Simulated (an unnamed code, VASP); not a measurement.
# Ta2H: VASP beside the unnamed code

```
Ta H
1.0
     3.37817    0.00000    0.00000
     0.00000    3.37817    0.00000
     0.00000    0.00000    3.43439
Ta H
2 1
Cartesian
  1.6891 0.0000 2.5430
  0.0000 1.6891 0.8914
  0.0000 0.0000 0.0000
```

Alike in both runs: task single point; functional r2SCAN; k mesh 14 × 14 × 14; occupations gaussian, width 0.1 eV; no spin polarisation.

```csv
,VASP,unnamed code
version,VASP 6.6.1,unnamed code
potentials or method,"VASP PAW PBE potentials, release 64 (Ta_pv, H)","scalar-relativistic, plane waves, PAW"
plane-wave cutoff (eV),520,500
valence electrons in the cell,23,27
```

```tsv
	VASP	unnamed code	unnamed code less VASP
gap on the k mesh at the Fermi level (eV)	none	none	-
pressure (GPa)	-2.3	-2.8	-0.56
traceless stress, the component that is largest in VASP (GPa)	0.57	0.58	+0.006
rms of the force components (eV/Å)	0.027	0.034	+0.0067
```

VASP's potentials were made for PBE, not for r2SCAN. Atom by atom the forces differ by 0.007 eV/Å (rms over components). A gap of «none» marks a metal or a gap that the smearing closes. VASP's potentials hold 23 valence electrons a cell and the unnamed code's 27, so a difference there can come from the potentials and not from the codes.

Spin-orbit coupling is off throughout.

Time and hardware:

|  | VASP | unnamed code |
| --- | --- | --- |
| wall time | not given | 198 s |
| run on | 1 core | 1 thread |
| processor | Intel Xeon Platinum 8375C (Ice Lake) | Intel Xeon Platinum 8259CL (Skylake/Cascade Lake) |
| launch command | `mpirun -np 1 vasp_std > vasp.out` | `dft run input.yaml --threads 1 --pin off --max-ram 2560MiB --backend cpu --events-out ev --progress --plain --runs-dir out` |

Each time is that of a single run on a host shared with other jobs, which can slow it. A run may also have computed things that aren't shown. The unnamed code was a development build.
